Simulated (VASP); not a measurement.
# Al (Fm-3m) in VASP: further runs, part 2 of 2

VASP 6.6.1. Earlier steps stand in the parts before.

### Step 3. Relaxation of cell and atoms, PBE+D3(BJ)

This run uses another cell than the first one, of 20.37 Å³/atom, 1.285 times its volume.

File INCAR:

```
SYSTEM = Al
ALGO = Normal ; EDIFF = 1E-7
EDIFFG = -0.05 ; ENCUT = 500
GGA = PE ; GGA_COMPAT = .FALSE.
IBRION = 2 ; ISIF = 3
ISMEAR = 0 ; IVDW = 12
LASPH = .TRUE. ; LCHARG = .FALSE.
LREAL = .FALSE. ; LWAVE = .FALSE.
NELM = 120 ; NELMIN = 4
NSW = 80 ; PREC = Accurate
SIGMA = 0.1
```

File KPOINTS:

```
k-points
0
G
  8 8 8
  0 0 0
```

File POSCAR:

```
Al
1.0
    0.0000000000      2.1676201200      2.1676201200
    2.1676201200      0.0000000000      2.1676201200
    2.1676201200      2.1676201200      0.0000000000
Al
1
Direct
    0.0000000000      0.0000000000      0.0000000000
```

Potentials or basis: VASP PAW PBE potentials, release 64 (Al).

On the command line:

```bash
$ cat potpaw_PBE.64/Al/POTCAR > POTCAR
$ mpirun -np 1 vasp_std > vasp.out
```

OUTCAR:

```text
SYSTEM = Al
   EDIFF = 1E-7
   EDIFFG = -0.05
   ENCUT = 500
   GGA = PE
   IBRION = 2
   ISIF = 3
   ISMEAR = 0
   IVDW = 12
   LASPH = .TRUE.
   LREAL = .FALSE.
   NELM = 120
   NELMIN = 4
   NSW = 80
   PREC = Accurate
 IVDW          = 12

 ion  position               nearest neighbor table
   1  0.000  0.000  0.000-

  LATTYP: Found a face centered cubic cell.
 ALAT       =     4.3352402400

  Lattice vectors:

 A1 = (   0.0000000000,   2.1676201200,   2.1676201200)
 A2 = (   2.1676201200,   0.0000000000,   2.1676201200)
 A3 = (   2.1676201200,   2.1676201200,   0.0000000000)

Analysis of symmetry for initial positions (statically):
=====================================================================
 Subroutine PRICEL returns:
 Original cell was already a primitive cell.

 Routine SETGRP: Setting up the symmetry group for a
 face centered cubic supercell.

 Subroutine GETGRP returns: Found 48 space group operations
 (whereof 48 operations were pure point group operations)
 out of a pool of 48 trial point group operations.

The static configuration has the point symmetry O_h .

Analysis of symmetry for dynamics (positions and initial velocities):
=====================================================================
 Subroutine PRICEL returns:
 Original cell was already a primitive cell.

 Routine SETGRP: Setting up the symmetry group for a
 face centered cubic supercell.

 Subroutine GETGRP returns: Found 48 space group operations
 (whereof 48 operations were pure point group operations)
 out of a pool of 48 trial point group operations.

The dynamic configuration has the point symmetry O_h .

 Subroutine INISYM returns: Found 48 space group operations
 (whereof 48 operations are pure point group operations),
 and found     1 'primitive' translations

----------------------------------------------------------------------------------------

                                     Primitive cell

  volume of cell :      20.3695

  direct lattice vectors                    reciprocal lattice vectors
     0.000000000  2.167620120  2.167620120    -0.230667724  0.230667724  0.230667724
     2.167620120  0.000000000  2.167620120     0.230667724 -0.230667724  0.230667724
     2.167620120  2.167620120  0.000000000     0.230667724  0.230667724 -0.230667724

  length of vectors
     3.065477772  3.065477772  3.065477772     0.399528218  0.399528218  0.399528218

  position of ions in fractional coordinates (direct lattice)
     0.000000000  0.000000000  0.000000000

  ion indices of the primitive-cell ions
   primitive index   ion index
                 1           1

----------------------------------------------------------------------------------------

 KPOINTS: k-points

Automatic generation of k-mesh.
 Grid dimensions read from file:
 generate k-points for:    8    8    8

 Generating k-lattice:

  Cartesian coordinates                     Fractional coordinates (reciprocal lattice)
    -0.028833466  0.028833466  0.028833466     0.125000000  0.000000000  0.000000000
     0.028833466 -0.028833466  0.028833466     0.000000000  0.125000000  0.000000000
     0.028833466  0.028833466 -0.028833466     0.000000000  0.000000000  0.125000000

  Length of vectors
     0.049941027  0.049941027  0.049941027

  Shift w.r.t. Gamma in fractional coordinates (k-lattice)
     0.000000000  0.000000000  0.000000000

 Subroutine IBZKPT returns following result:
 ===========================================

 Found     29 irreducible k-points:

 Following reciprocal coordinates:
            Coordinates               Weight
  0.000000  0.000000  0.000000      1.000000
  0.125000  0.000000  0.000000      8.000000
  0.250000  0.000000  0.000000      8.000000
  0.375000  0.000000  0.000000      8.000000
  0.500000  0.000000  0.000000      4.000000
  0.125000  0.125000  0.000000      6.000000
[... 16 lines left out ...]
  0.500000  0.250000  0.125000     48.000000
 -0.375000  0.250000  0.125000     24.000000
 [... further k-points ...]
   k-points           NKPTS =     29   k-points in BZ     NKDIM =     29   number of bands    NBANDS=      5
   number of dos      NEDOS =    301   number of ions     NIONS =      1
   total plane-waves  NPLWV =  13824
   dimension x,y,z NGX =    24 NGY =   24 NGZ =   24
   dimension x,y,z NGXF=    48 NGYF=   48 NGZF=   48
   ions per type =               1
   NGX,Y,Z   is equivalent  to a cutoff of  13.02, 13.02, 13.02 a.u.
   NGXF,Y,Z  is equivalent  to a cutoff of  26.03, 26.03, 26.03 a.u.
 SYSTEM =  Al
   PREC   = accura    normal or accurate (medium, high low for compatibility)
   ISTART =      0    job   : 0-new  1-cont  2-samecut
   ICHARG =      2    charge: 1-file 2-atom 10-const
   ISPIN  =      1    spin polarized calculation?
   LNONCOLLINEAR =      F non collinear calculations
   LSORBIT =      F    spin-orbit coupling
   LASPH  =      T    aspherical Exc in radial PAW
   ENCUT  =  500.0 eV  36.75 Ry    6.06 a.u.   5.59  5.59  5.59*2*pi/ulx,y,z
   NELM   =    120;   NELMIN=  4; NELMDL= -5     # of ELM steps
   EDIFF  = 0.1E-06   stopping-criterion for ELM
   LREAL  =      F    real-space projection
   EDIFFG = -.5E-01   stopping-criterion for IOM
   NSW    =     80    number of steps for IOM
   IBRION =      2    ionic relax: 0-MD 1-quasi-New 2-CG
   NFREE  =      1    steps in history (QN), initial steepest desc. (CG)
   ISIF   =      3    stress and relaxation
   ISYM   =      2    0-nonsym 1-usesym 2-fastsym
   POTIM  = 0.5000    time-step for ionic-motion
   TEBEG  =    0.0;   TEEND  =   0.0 temperature during run
   PSTRESS=    0.0 pullay stress
   NELECT =       3.0000    total number of electrons
   NUPDOWN=      -1.0000    fix difference up-down
   EMIN   =  10.00;   EMAX   =-10.00  energy-range for DOS
   EFERMI =   0.00;   METHOD = LEGACY
   ISMEAR =     0;   SIGMA  =   0.10  broadening in eV -4-tet -1-fermi 0-gaus
   EFERMI_NEDOS =   21; number of points for ismear=-14 and -15
   IALGO  =     38    algorithm
   IMIX   =      4    mixing-type and parameters
     AMIX     =   0.40;   BMIX     =  1.00
     AMIX_MAG =   1.60;   BMIX_MAG =  1.00
  volume/ion in A,a.u.               =      20.37       137.46
  Fermi-wavevector in a.u.,A,eV,Ry     =   0.864547  1.633757 10.169566  0.747442
  Thomas-Fermi vector in A             =   1.982660
   LORBIT       =      0    0 simple, 1 ext, 2 COOP (PROOUT), +10 PAW based schemes
   GGA     = PE    functional components
   LHFCALC =     F    Hartree Fock is set to
   AEXX    =    0.0000 exact exchange contribution
   IVDW    =    12    specifies the selected vdW correction
   LEPSILON=     F    determine dielectric tensor
   LRPA    =     F    only Hartree local field effects (RPA)
 conjugate gradient relaxation of ions
 non-spin polarized calculation
 Gauss-broadening in eV      SIGMA  =   0.10
  energy-cutoff  :      500.00
  volume of cell :       20.37
 maximum number of plane-waves:       534
 NGX is ok and might be reduce to    24
   NGX = 11   NGY = 11   NGZ = 11

--------------------------------------- Ionic step        1  -------------------------------------------

 number of electron       3.0000000 magnetization

 Free energy of the ion-electron system (eV)
  ---------------------------------------------------
  ext. energy  EPLUGINS =         0.00000000
  ---------------------------------------------------
  free energy    TOTEN  =        -3.58488850 eV

  energy without entropy =       -3.58187485  energy(sigma->0) =       -3.58338168

 E-fermi :   6.0100     XC(G=0):  -9.4560

 val. band max:        6.0082037790   @ k =  -0.2500   0.5000   0.2500
 cond. band min:       6.1063914843   @ k =   0.5000   0.2500   0.1250
 fundamental gap:      0.0981877053
 Fermi energy:         6.0100433944

 k-point     1 :       0.0000    0.0000    0.0000
  band No.  band energies     occupation
      1      -3.7893      2.00000
      2      17.4875      0.00000
      3      17.4876      0.00000
      4      17.4883      0.00000
      5      17.5332      0.00000

 k-point     2 :       0.1250    0.0000    0.0000
  band No.  band energies     occupation
      1      -3.4208      2.00000
      2      13.2882      0.00000
      3      16.1323      0.00000
      4      16.1323      0.00000
      5      18.6793      0.00000
[... 251 lines left out ...]
  energy  without entropy=       -4.0814474386  energy(sigma->0) =       -4.08301720

--------------------------------------- Ionic step        3  -------------------------------------------

 number of electron       3.0000000 magnetization

 Free energy of the ion-electron system (eV)
  ---------------------------------------------------
  ext. energy  EPLUGINS =         0.00000000
  ---------------------------------------------------
  free energy    TOTEN  =        -3.73472008 eV

  energy without entropy =       -3.73162484  energy(sigma->0) =       -3.73317246

 E-fermi :   8.4723     XC(G=0): -10.3408

 val. band max:        8.1005022857   @ k =  -0.3750   0.3750   0.0000
 cond. band min:       8.5204610282   @ k =  -0.2500   0.5000   0.2500
 fundamental gap:      0.4199587425
 Fermi energy:         8.4723200536

 k-point     1 :       0.0000    0.0000    0.0000
  band No.  band energies     occupation
      1      -2.9894      2.00000
      2      21.2672      0.00000
      3      21.2672      0.00000
      4      21.2672      0.00000
      5      23.0671      0.00000

 k-point     2 :       0.1250    0.0000    0.0000
  band No.  band energies     occupation
      1      -2.5537      2.00000
      2      16.9313      0.00000
      3      20.3833      0.00000
      4      20.3833      0.00000
      5      23.5582      0.00000
[... 208 lines left out ...]
  FREE ENERGIE OF THE ION-ELECTRON SYSTEM (eV)
  ---------------------------------------------------
  free  energy   TOTEN  =        -4.0853016249 eV

  energy  without entropy=       -4.0822063821  energy(sigma->0) =       -4.08375400

 reached required accuracy - stopping structural energy minimisation
```

OSZICAR:

```text
N       E                     dE             d eps       ncg     rms          rms(c)
DAV:   1    -0.144301468845E+01   -0.14430E+01   -0.80491E+02   295   0.310E+02
DAV:   2    -0.358680448917E+01   -0.21438E+01   -0.16805E+01   365   0.270E+01
DAV:   3    -0.360521797873E+01   -0.18413E-01   -0.18413E-01   410   0.342E+00
[... 19 lines left out ...]
DAV:   1    -0.373476357169E+01    0.34152E-02   -0.61616E-03   370   0.512E-01    0.674E-02
DAV:   2    -0.373473775671E+01    0.25815E-04   -0.38119E-05   300   0.545E-02    0.249E-02
DAV:   3    -0.373472082002E+01    0.16937E-04   -0.52968E-06   350   0.151E-02    0.764E-03
DAV:   4    -0.373472004634E+01    0.77369E-06   -0.50079E-07   350   0.447E-03    0.488E-03
DAV:   5    -0.373472008426E+01   -0.37926E-07   -0.53142E-09   155   0.765E-04
   3 F= -.40853016E+01 E0= -.40837540E+01  d E =-.229744E+00
```

CONTCAR:

```text
Al
   1.00000000000000
    -0.0000000000000000    1.9939176535068175    1.9939176535068175
     1.9939176535068175    0.0000000000000000    1.9939176535068175
     1.9939176535068175    1.9939176535068175   -0.0000000000000000
  Al
     1
Direct
     0.0000000000000000    0.0000000000000000    0.0000000000000000

  0.00000000E+00  0.00000000E+00  0.00000000E+00
```

Wall time 11 s (1 thread of Intel Xeon 8259CL, shared host); peak memory 0.14 GiB.

What came out:

```
Free energy                            : -4.0853 eV
Relaxed volume                         : 15.85 Å³/atom
Relaxed cell                           : a = 2.820 Å, b = 2.820 Å, c = 2.820 Å, α = 60.00°, β = 60.00°, γ = 60.00°
Space group after relaxing (to 0.05 Å) : Fm-3m (No. 225)
Energy gained by relaxing              : 229.7 meV/atom
Ionic steps                            : 3
Pressure after relaxing                : -0.1 GPa
Dispersion energy per atom             : -0.351 eV
```

The path:
```tsv
step	energy change (eV)	largest force (eV/Å)	pressure (GPa)	volume (Å³)
1	0.0000	0.0000	-12.49	20.37
2	-0.2290	0.0000	-1.11	16.04
3	-0.2297	0.0000	-0.12	15.85
```

Final structure:
```
Al
1.0
     0.00000    1.99392    1.99392
     1.99392    0.00000    1.99392
     1.99392    1.99392    0.00000
Al
1
Cartesian
  0.0000 0.0000 0.0000
```

Caveat: the volume moved by over 15 % at a fixed basis, so the end points are rough; pairwise dispersion overbinds metals, which lowers pressure and volume.
